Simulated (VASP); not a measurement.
# Ta2Sn3 (P-3m1) in VASP: single point with PBE

Aim: the single point of Ta2Sn3 with PBE.

All numbers are computed with VASP 6.6.1; they aren't measurements. Logs are shortened: lines on timing, memory, paths and dates and some standing lists are left out, and cuts for length are marked.

## Step 1: The cell of the first run

It takes space group P-3m1 (No. 164, trigonal). Conventional cell: a = 4.332 Å, b = 4.332 Å, c = 7.244 Å, α = 90.00°, β = 90.00°, γ = 120.00°. Within 3.7 Å of Ta (site symmetry 3m) lie 7 Sn at 2.80 to 3.18 Å and 3 Ta at 3.56 Å. Sn (site symmetry 3m) has 4 Ta at 2.93 to 3.18 Å and 6 Sn at 3.00 to 3.75 Å within 3.9 Å. Sn (site symmetry -3m) has 6 Ta at 2.80 Å and 6 Sn at 3.75 Å within 3.8 Å.

The cell was generated, and may not be a known phase.

## Step 2: Single point, PBE

File INCAR:

```
SYSTEM = Ta2Sn3
PREC = Accurate
ENCUT = 500
EDIFF = 1E-6
ISMEAR = 0
SIGMA = 0.2
LREAL = .False.
LASPH = .True.
NELM = 120
ALGO = Normal
ISIF = 2
LWAVE = .False.
LCHARG = .True.
GGA = PE
LELF = .True.
LVHAR = .True.
NBANDS = 40
GGA_COMPAT = .False.
```

File KPOINTS:

```
Automatic mesh
0
Gamma
  4 4 2
  0 0 0
```

File POSCAR:

```
Ta2Sn3
1.0
    4.3323999535      0.0000000000      0.0000000000
   -2.1661999768      3.7519684191      0.0000000000
    0.0000000000      0.0000000000      7.2439840340
Ta Sn
2 3
Direct
    0.3333333333      0.6666666667      0.1751608076
    0.6666666667      0.3333333333      0.8248391924
    0.3333333333      0.6666666667      0.6142466609
    0.0000000000      0.0000000000      0.0000000000
    0.6666666667      0.3333333333      0.3857533391
```

Potentials or basis: VASP PAW PBE potentials, release 64 (Ta_pv, Sn_d).

Command:

```console
$ cat potpaw_PBE.64/Ta_pv/POTCAR potpaw_PBE.64/Sn_d/POTCAR > POTCAR
$ mpirun -np 1 vasp_std > vasp.out
```

OUTCAR:

```text
SYSTEM = Ta2Sn3
   PREC = Accurate
   ENCUT = 500
   EDIFF = 1E-6
   ISMEAR = 0
   LREAL = .False.
   LASPH = .True.
   NELM = 120
   ISIF = 2
   GGA = PE

 ion  position               nearest neighbor table
   1  0.333  0.667  0.175-   4 2.80   4 2.80   4 2.80   5 2.93   5 2.93   5 2.93   3 3.18   2 3.56
                             2 3.56   2 3.56
   2  0.667  0.333  0.825-   4 2.80   4 2.80   4 2.80   3 2.93   3 2.93   3 2.93   5 3.18   1 3.56
                             1 3.56   1 3.56
   3  0.333  0.667  0.614-   2 2.93   2 2.93   2 2.93   5 3.00   5 3.00   5 3.00   1 3.18   4 3.75
                             4 3.75   4 3.75
   4  0.000  0.000  0.000-   1 2.80   2 2.80   2 2.80   1 2.80   2 2.80   1 2.80   3 3.75   5 3.75
                             5 3.75   3 3.75   3 3.75   5 3.75
   5  0.667  0.333  0.386-   1 2.93   1 2.93   1 2.93   3 3.00   3 3.00   3 3.00   2 3.18   4 3.75
                             4 3.75   4 3.75

  LATTYP: Found a hexagonal cell.
 ALAT       =     4.3323999535
 C/A-ratio  =     1.6720487748

  Lattice vectors:

 A1 = (   4.3323999535,   0.0000000000,   0.0000000000)
 A2 = (  -2.1661999768,   3.7519684191,   0.0000000000)
 A3 = (   0.0000000000,   0.0000000000,   7.2439840340)

Analysis of symmetry for initial positions (statically):
=====================================================================
 Subroutine PRICEL returns:
 Original cell was already a primitive cell.

 Routine SETGRP: Setting up the symmetry group for a
 hexagonal supercell.

 Subroutine GETGRP returns: Found 12 space group operations
 (whereof 12 operations were pure point group operations)
 out of a pool of 24 trial point group operations.

The static configuration has the point symmetry D_3d.

Analysis of symmetry for dynamics (positions and initial velocities):
=====================================================================
 Subroutine PRICEL returns:
 Original cell was already a primitive cell.

 Routine SETGRP: Setting up the symmetry group for a
 hexagonal supercell.

 Subroutine GETGRP returns: Found 12 space group operations
 (whereof 12 operations were pure point group operations)
 out of a pool of 24 trial point group operations.

The dynamic configuration has the point symmetry D_3d.

 Subroutine INISYM returns: Found 12 space group operations
[... 84 lines left out ...]
   ENCUT  =  500.0 eV  36.75 Ry    6.06 a.u.   7.90  7.90 13.21*2*pi/ulx,y,z
   NELM   =    120;   NELMIN=  2; NELMDL= -5     # of ELM steps
   EDIFF  = 0.1E-05   stopping-criterion for ELM
   LREAL  =      F    real-space projection
   EDIFFG = 0.1E-04   stopping-criterion for IOM
   NSW    =      0    number of steps for IOM
   IBRION =     -1    ionic relax: 0-MD 1-quasi-New 2-CG
   NFREE  =      0    steps in history (QN), initial steepest desc. (CG)
   ISIF   =      2    stress and relaxation
   ISYM   =      2    0-nonsym 1-usesym 2-fastsym
   POTIM  = 0.5000    time-step for ionic-motion
   TEBEG  =    0.0;   TEEND  =   0.0 temperature during run
   PSTRESS=    0.0 pullay stress
   NELECT =      64.0000    total number of electrons
   NUPDOWN=      -1.0000    fix difference up-down
   EMIN   =  10.00;   EMAX   =-10.00  energy-range for DOS
   EFERMI =   0.00;   METHOD = LEGACY
   ISMEAR =     0;   SIGMA  =   0.20  broadening in eV -4-tet -1-fermi 0-gaus
   EFERMI_NEDOS =   21; number of points for ismear=-14 and -15
   IALGO  =     38    algorithm
   IMIX   =      4    mixing-type and parameters
     AMIX     =   0.40;   BMIX     =  1.00
     AMIX_MAG =   1.60;   BMIX_MAG =  1.00
  volume/ion in A,a.u.               =      23.55       158.92
  Fermi-wavevector in a.u.,A,eV,Ry     =   1.336020  2.524712 24.285726  1.784951
  Thomas-Fermi vector in A             =   2.464679
   LORBIT       =      0    0 simple, 1 ext, 2 COOP (PROOUT), +10 PAW based schemes
   GGA     = PE    functional components
   LHFCALC =     F    Hartree Fock is set to
   AEXX    =    0.0000 exact exchange contribution
   IVDW    =     0    specifies the selected vdW correction
   LEPSILON=     F    determine dielectric tensor
   LRPA    =     F    only Hartree local field effects (RPA)
 non-spin polarized calculation
 Gauss-broadening in eV      SIGMA  =   0.20
  energy-cutoff  :      500.00
  volume of cell :      117.75
 maximum number of plane-waves:      3006
 NGX is ok and might be reduce to    32
   NGX = 15   NGY = 15   NGZ = 27

 number of electron      63.9999996 magnetization

 Free energy of the ion-electron system (eV)
  ---------------------------------------------------
  ext. energy  EPLUGINS =         0.00000000
  ---------------------------------------------------
  free energy    TOTEN  =       -32.69335790 eV

  energy without entropy =      -32.60835868  energy(sigma->0) =      -32.65085829

 E-fermi :   7.4956     XC(G=0): -11.0002

 val. band max:        7.3698285045   @ k =   0.2500   0.2500   0.0000
 cond. band min:       7.5269096532   @ k =   0.0000   0.0000   0.0000
 fundamental gap:      0.1570811487
 Fermi energy:         7.4955823877

 k-point     1 :       0.0000    0.0000    0.0000
  band No.  band energies     occupation
      1     -27.5628      2.00000
      2     -27.5628      2.00000
      3     -27.5354      2.00000
      4     -27.5354      2.00000
      5     -27.4924      2.00000
      6     -27.4272      2.00000
[... 333 lines left out ...]
     39      10.2521      0.00000
     40      11.5038      0.00000

------------------------ aborting loop because EDIFF is reached ----------------------------------------

  FORCE on cell =-STRESS in cart. coord.  units (eV):
  Direction    XX          YY          ZZ          XY          YZ          ZX
  --------------------------------------------------------------------------------------
  -------------------------------------------------------------------------------------
  Total       -0.2265967     -0.2265967      0.2821791      0.0000000      0.0000000      0.0000000
  in kB       -3.0831803     -3.0831803      3.8394600      0.0000000      0.0000000      0.0000000
  external PRESSURE =      -0.7756335 kB  Pullay stress =       0.0000000 kB

 VOLUME and BASIS-vectors are now :
 -----------------------------------------------------------------------------
  energy-cutoff  :      500.00
  volume of cell :      117.75
      direct lattice vectors                 reciprocal lattice vectors
     4.332399954  0.000000000  0.000000000     0.230818948  0.133263382  0.000000000
    -2.166199977  3.751968419  0.000000000     0.000000000  0.266526764  0.000000000
     0.000000000  0.000000000  7.243984034     0.000000000  0.000000000  0.138045583

 POSITION                                       TOTAL-FORCE (eV/Angst)
 -----------------------------------------------------------------------------------
     -0.00000      2.50131      1.26886        -0.000000      0.000000      0.049366
      2.16620      1.25066      5.97512         0.000000     -0.000000     -0.049366
     -0.00000      2.50131      4.44959         0.000000      0.000000      0.047748
      0.00000      0.00000      0.00000         0.000000      0.000000      0.000000
      2.16620      1.25066      2.79439         0.000000      0.000000     -0.047748
 -----------------------------------------------------------------------------------
    total drift:                               -0.000000      0.000000      0.000000

  FREE ENERGIE OF THE ION-ELECTRON SYSTEM (eV)
  ---------------------------------------------------
  free  energy   TOTEN  =       -32.6933579020 eV

  energy  without entropy=      -32.6083586793  energy(sigma->0) =      -32.65085829
```

It took 76 s on 1 thread of Intel Xeon 8481C, shared host; peak memory 0.23 GiB.

What came out:

| Item | Value |
| --- | --- |
| Free energy | -32.6934 eV |
| Pressure | -0.1 GPa |
| Largest force | 0.049 eV/Å |
| Band gap on the k mesh | zero (bands 32 and 33 overlap by 0.15 eV) |

Forces in eV/Å, atoms in the order of the input:
```
Ta   0.000  0.000  0.049
Ta   0.000  0.000 -0.049
Sn   0.000  0.000  0.048
Sn   0.000  0.000  0.000
Sn   0.000  0.000 -0.048
```

Caveat: the k points lie up to 0.43 Å⁻¹ apart; spin-orbit coupling is left out, which moves the levels of the heavy elements.

The gap in the log of VASP goes by the Fermi energy; the results here count the filled bands.